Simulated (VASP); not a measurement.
# TiO2 (I4_1/amd) in VASP: single point with PBE+D3(BJ)

Aim: the single point of TiO2 with PBE+D3(BJ).

Program: VASP 6.6.1. These are calculated values, not measurements. Logs are shortened: lines on timing, memory, paths and dates and some standing lists are left out, and cuts for length are marked.

## Step 1: The cell of the first run

The structure is tetragonal, space group I4_1/amd (No. 141). The conventional cell has a = 3.780 Å, b = 3.780 Å, c = 9.560 Å, α = 90.00°, β = 90.00°, γ = 90.00°. Within 2.6 Å of Ti (site symmetry -4m2) lie 6 O at 1.93 to 1.99 Å. Within 2.6 Å of O (site symmetry 2mm) lie 3 Ti at 1.93 to 1.99 Å and 2 O at 2.47 Å.

## Step 2: Single point, PBE+D3(BJ)

INCAR

```
PREC = Accurate ; ENCUT = 600
EDIFF = 1E-6 ; ISMEAR = 0
SIGMA = 0.1 ; LREAL = False
LASPH = True ; NELM = 120
ALGO = Normal ; ISIF = 2
LWAVE = False ; LCHARG = False
GGA = PE ; IVDW = 12
NBANDS = 33 ; GGA_COMPAT = False
```

KPOINTS

```
Automatic mesh
0
Gamma
  6 6 6
```

POSCAR

```
TiO2
1.0
   -1.8900000000      1.8900000000      4.7800000000
    1.8900000000     -1.8900000000      4.7800000000
    1.8900000000      1.8900000000     -4.7800000000
Ti O
2 4
Direct
    0.0000000000      0.0000000000      0.0000000000
    0.7500000000      0.2500000000      0.5000000000
    0.2080000000      0.2080000000      0.0000000000
    0.9580000000      0.4580000000      0.5000000000
    0.5420000000      0.0420000000      0.5000000000
    0.7920000000      0.7920000000      0.0000000000
```

Potentials or basis: VASP PAW PBE potentials, release 64 (Ti_sv, O).

On the command line:

```console
$ cat potpaw_PBE.64/Ti_sv/POTCAR potpaw_PBE.64/O/POTCAR > POTCAR
$ mpirun -np 1 vasp_std > vasp.out
```

OUTCAR:

```text
PREC = Accurate
   ENCUT = 600
   EDIFF = 1E-6
   ISMEAR = 0
   LREAL = False
   LASPH = True
   NELM = 120
   ISIF = 2
   GGA = PE
   IVDW = 12
 IVDW          = 12

 ion  position               nearest neighbor table
   1  0.000  0.000  0.000-   5 1.93   4 1.93   5 1.93   4 1.93   3 1.99   6 1.99
   2  0.750  0.250  0.500-   6 1.93   3 1.93   6 1.93   3 1.93   4 1.99   5 1.99
   3  0.208  0.208  0.000-   2 1.93   2 1.93   1 1.99
   4  0.958  0.458  0.500-   1 1.93   1 1.93   2 1.99
   5  0.542  0.042  0.500-   1 1.93   1 1.93   2 1.99
   6  0.792  0.792  0.000-   2 1.93   2 1.93   1 1.99

  LATTYP: Found a body centered tetragonal cell.
 ALAT       =     3.7800000000
 C/A-ratio  =     2.5291005291

  Lattice vectors:

 A1 = (  -1.8900000000,   1.8900000000,   4.7800000000)
 A2 = (   1.8900000000,  -1.8900000000,   4.7800000000)
 A3 = (   1.8900000000,   1.8900000000,  -4.7800000000)

Analysis of symmetry for initial positions (statically):
=====================================================================
 Subroutine PRICEL returns:
 Original cell was already a primitive cell.

 Routine SETGRP: Setting up the symmetry group for a
 body centered tetragonal supercell.

 Subroutine GETGRP returns: Found 16 space group operations
 (whereof  8 operations were pure point group operations)
 out of a pool of 16 trial point group operations.

The static configuration has the point symmetry D_2d.
 The point group associated with its full space group is D_4h.

Analysis of symmetry for dynamics (positions and initial velocities):
=====================================================================
 Subroutine PRICEL returns:
 Original cell was already a primitive cell.

 Routine SETGRP: Setting up the symmetry group for a
 body centered tetragonal supercell.

 Subroutine GETGRP returns: Found 16 space group operations
 (whereof  8 operations were pure point group operations)
 out of a pool of 16 trial point group operations.

The dynamic configuration has the point symmetry D_2d.
 The point group associated with its full space group is D_4h.

 Subroutine INISYM returns: Found 16 space group operations
 (whereof  8 operations are pure point group operations),
 and found     1 'primitive' translations

----------------------------------------------------------------------------------------

                                     Primitive cell

  volume of cell :      68.2986

  direct lattice vectors                    reciprocal lattice vectors
    -1.890000000  1.890000000  4.780000000     0.000000000  0.264550265  0.104602510
     1.890000000 -1.890000000  4.780000000     0.264550265  0.000000000  0.104602510
     1.890000000  1.890000000 -4.780000000     0.264550265  0.264550265  0.000000000

  length of vectors
     5.476550009  5.476550009  5.476550009     0.284479398  0.284479398  0.374130572

  position of ions in fractional coordinates (direct lattice)
     0.000000000  0.000000000  0.000000000
     0.750000000  0.250000000  0.500000000
     0.208000000  0.208000000  0.000000000
     0.958000000  0.458000000  0.500000000
     0.542000000  0.042000000  0.500000000
     0.792000000  0.792000000  0.000000000

  ion indices of the primitive-cell ions
   primitive index   ion index
                 1           1
                 2           2
                 3           3
                 4           4
                 5           5
                 6           6

----------------------------------------------------------------------------------------

 KPOINTS: Automatic mesh

Automatic generation of k-mesh.
 Grid dimensions read from file:
 generate k-points for:    6    6    6

 Generating k-lattice:

  Cartesian coordinates                     Fractional coordinates (reciprocal lattice)
     0.000000000  0.044091711  0.017433752     0.166666667  0.000000000  0.000000000
     0.044091711  0.000000000  0.017433752     0.000000000  0.166666667  0.000000000
     0.044091711  0.044091711  0.000000000     0.000000000  0.000000000  0.166666667

  Length of vectors
     0.047413233  0.047413233  0.062355095

  Shift w.r.t. Gamma in fractional coordinates (k-lattice)
     0.000000000  0.000000000  0.000000000

 Subroutine IBZKPT returns following result:
 ===========================================

 Found     30 irreducible k-points:

 Following reciprocal coordinates:
            Coordinates               Weight
  0.000000  0.000000  0.000000      1.000000
  0.166667 -0.000000  0.000000      8.000000
  0.333333 -0.000000  0.000000      8.000000
  0.500000 -0.000000  0.000000      4.000000
  0.166667  0.166667  0.000000      8.000000
  0.333333  0.166667  0.000000     16.000000
[... 16 lines left out ...]
 -0.333333 -0.333333  0.166667      8.000000
 -0.166667 -0.333333  0.166667      8.000000
 [... further k-points ...]
   k-points           NKPTS =     30   k-points in BZ     NKDIM =     30   number of bands    NBANDS=     33
   number of dos      NEDOS =    301   number of ions     NIONS =      6
   total plane-waves  NPLWV = 110592
   dimension x,y,z NGX =    48 NGY =   48 NGZ =   48
   dimension x,y,z NGXF=    96 NGYF=   96 NGZF=   96
   ions per type =               2   4
   NGX,Y,Z   is equivalent  to a cutoff of  14.57, 14.57, 14.57 a.u.
   NGXF,Y,Z  is equivalent  to a cutoff of  29.14, 29.14, 29.14 a.u.
 SYSTEM =  unknown system
   PREC   = accura    normal or accurate (medium, high low for compatibility)
   ISTART =      0    job   : 0-new  1-cont  2-samecut
   ICHARG =      2    charge: 1-file 2-atom 10-const
   ISPIN  =      1    spin polarized calculation?
   LNONCOLLINEAR =      F non collinear calculations
   LSORBIT =      F    spin-orbit coupling
   LASPH  =      T    aspherical Exc in radial PAW
   ENCUT  =  600.0 eV  44.10 Ry    6.64 a.u.  10.94 10.94 10.94*2*pi/ulx,y,z
   NELM   =    120;   NELMIN=  2; NELMDL= -5     # of ELM steps
   EDIFF  = 0.1E-05   stopping-criterion for ELM
   LREAL  =      F    real-space projection
[... 7 lines left out ...]
   TEBEG  =    0.0;   TEEND  =   0.0 temperature during run
   PSTRESS=    0.0 pullay stress
   NELECT =      48.0000    total number of electrons
   NUPDOWN=      -1.0000    fix difference up-down
   EMIN   =  10.00;   EMAX   =-10.00  energy-range for DOS
   EFERMI =   0.00;   METHOD = LEGACY
   ISMEAR =     0;   SIGMA  =   0.10  broadening in eV -4-tet -1-fermi 0-gaus
   EFERMI_NEDOS =   21; number of points for ismear=-14 and -15
   IALGO  =     38    algorithm
   IMIX   =      4    mixing-type and parameters
     AMIX     =   0.40;   BMIX     =  1.00
     AMIX_MAG =   1.60;   BMIX_MAG =  1.00
  volume/ion in A,a.u.               =      11.38        76.82
  Fermi-wavevector in a.u.,A,eV,Ry     =   1.455520  2.750533 28.824453  2.118538
  Thomas-Fermi vector in A             =   2.572545
   LORBIT       =      0    0 simple, 1 ext, 2 COOP (PROOUT), +10 PAW based schemes
   GGA     = PE    functional components
   LHFCALC =     F    Hartree Fock is set to
   AEXX    =    0.0000 exact exchange contribution
   IVDW    =    12    specifies the selected vdW correction
   LEPSILON=     F    determine dielectric tensor
   LRPA    =     F    only Hartree local field effects (RPA)
 non-spin polarized calculation
 Gauss-broadening in eV      SIGMA  =   0.10
  energy-cutoff  :      600.00
  volume of cell :       68.30
 maximum number of plane-waves:      2299
 NGX is ok and might be reduce to    48
   NGX = 21   NGY = 21   NGZ = 21

 number of electron      47.9999997 magnetization

 Free energy of the ion-electron system (eV)
  ---------------------------------------------------
  ext. energy  EPLUGINS =         0.00000000
  ---------------------------------------------------
  free energy    TOTEN  =       -53.84193214 eV

  energy without entropy =      -53.84193214  energy(sigma->0) =      -53.84193214

 E-fermi :   3.7593     XC(G=0): -10.7236

 val. band max:        3.3436347871   @ k =   0.5000   0.5000   0.0000
 cond. band min:       5.4903389370   @ k =   0.0000   0.0000   0.0000
 fundamental gap:      2.1467041498
 Fermi energy:         3.7593349137

 k-point     1 :       0.0000    0.0000    0.0000
  band No.  band energies     occupation
      1     -53.0228      2.00000
      2     -52.9640      2.00000
      3     -29.4830      2.00000
      4     -29.2471      2.00000
      5     -29.2471      2.00000
      6     -29.1776      2.00000
[... 25 lines left out ...]
     32       8.6360      0.00000
     33       8.6925      0.00000

 k-point     2 :       0.1667   -0.0000    0.0000
  band No.  band energies     occupation
      1     -53.0193      2.00000
      2     -52.9664      2.00000
      3     -29.4758      2.00000
      4     -29.2803      2.00000
      5     -29.2494      2.00000
      6     -29.1911      2.00000
[... 25 lines left out ...]
     32       8.9705      0.00000
     33       9.2916      0.00000

 k-point     3 :       0.3333   -0.0000    0.0000
  band No.  band energies     occupation
      1     -53.0111      2.00000
      2     -52.9723      2.00000
      3     -29.4621      2.00000
      4     -29.3439      2.00000
      5     -29.2535      2.00000
      6     -29.2105      2.00000
[... 25 lines left out ...]
     32       9.3310      0.00000
     33       9.7724      0.00000

 k-point     4 :       0.5000   -0.0000    0.0000
  band No.  band energies     occupation
      1     -53.0058      2.00000
      2     -52.9765      2.00000
      3     -29.4542      2.00000
      4     -29.3774      2.00000
      5     -29.2552      2.00000
      6     -29.2146      2.00000
[... 25 lines left out ...]
     32       9.4337      0.00000
     33       9.9318      0.00000

 k-point     5 :       0.1667    0.1667    0.0000
  band No.  band energies     occupation
      1     -53.0143      2.00000
      2     -52.9703      2.00000
      3     -29.4595      2.00000
      4     -29.3021      2.00000
      5     -29.2691      2.00000
      6     -29.1996      2.00000
[... 604 lines left out ...]
 k-point    22 :      -0.1667    0.5000    0.1667
  band No.  band energies     occupation
      1     -53.0044      2.00000
      2     -52.9790      2.00000
      3     -29.4289      2.00000
      4     -29.3537      2.00000
      5     -29.2592      2.00000
      6     -29.2120      2.00000
[... 25 lines left out ...]
     32       9.3704      0.00000
     33       9.5809      0.00000

 k-point    23 :      -0.3333   -0.3333    0.1667
  band No.  band energies     occupation
      1     -53.0050      2.00000
      2     -52.9796      2.00000
      3     -29.4062      2.00000
      4     -29.3210      2.00000
      5     -29.2743      2.00000
      6     -29.2089      2.00000
[... 25 lines left out ...]
     32       9.3619      0.00000
     33       9.7918      0.00000

 k-point    24 :      -0.1667   -0.3333    0.1667
  band No.  band energies     occupation
      1     -53.0123      2.00000
      2     -52.9735      2.00000
      3     -29.4323      2.00000
      4     -29.2944      2.00000
      5     -29.2588      2.00000
      6     -29.1844      2.00000
[... 25 lines left out ...]
     32       9.1006      0.00000
     33       9.1836      0.00000

 [... further k-points ...]

------------------------ aborting loop because EDIFF is reached ----------------------------------------

 Edisp (eV)   -1.35194

 E8    (eV) :    -0.5372

  FORCE on cell =-STRESS in cart. coord.  units (eV):
  Direction    XX          YY          ZZ          XY          YZ          ZX
  --------------------------------------------------------------------------------------
  -------------------------------------------------------------------------------------
  Total       0.68881     0.68881     0.73231     0.00000    -0.00000     0.00000
  in kB      16.15851    16.15851    17.17873     0.00000    -0.00000     0.00000
  external pressure =       16.50 kB  Pullay stress =        0.00 kB

 VOLUME and BASIS-vectors are now :
 -----------------------------------------------------------------------------
  energy-cutoff  :      600.00
  volume of cell :       68.30
      direct lattice vectors                 reciprocal lattice vectors
    -1.890000000  1.890000000  4.780000000     0.000000000  0.264550265  0.104602510
     1.890000000 -1.890000000  4.780000000     0.264550265  0.000000000  0.104602510
     1.890000000  1.890000000 -4.780000000     0.264550265  0.264550265  0.000000000

 POSITION                                       TOTAL-FORCE (eV/Angst)
 -----------------------------------------------------------------------------------
      0.00000      0.00000      0.00000        -0.000000     -0.000000     -0.000000
     -0.00000      1.89000      2.39000        -0.000000     -0.000000     -0.000000
      0.00000      0.00000      1.98848        -0.000000      0.000000      0.052075
      0.00000      1.89000      4.37848         0.000000     -0.000000      0.052075
      0.00000      1.89000      0.40152         0.000000     -0.000000     -0.052075
      0.00000      0.00000      7.57152        -0.000000      0.000000     -0.052075
 -----------------------------------------------------------------------------------
    total drift:                                0.000000     -0.000000     -0.000000

  FREE ENERGIE OF THE ION-ELECTRON SYSTEM (eV)
  ---------------------------------------------------
  free  energy   TOTEN  =       -55.1938713911 eV

  energy  without entropy=      -55.1938713911  energy(sigma->0) =      -55.19387139
```

Wall time 2.9 min (1 thread of Intel Xeon (Emerald Rapids), shared host); peak memory 0.35 GiB.

What came out:

* Free energy: -55.1939 eV
* Pressure: 1.6 GPa
* Largest force: 0.052 eV/Å
* Band gap on the k mesh: 2.15 eV (least direct gap 2.45 eV)
* Dispersion energy per atom: -0.225 eV

Forces on the atoms (eV/Å):
```
Ti   0.000  0.000  0.000
Ti   0.000  0.000  0.000
O    0.000  0.000  0.052
O    0.000  0.000  0.052
O    0.000  0.000 -0.052
O    0.000  0.000 -0.052
```
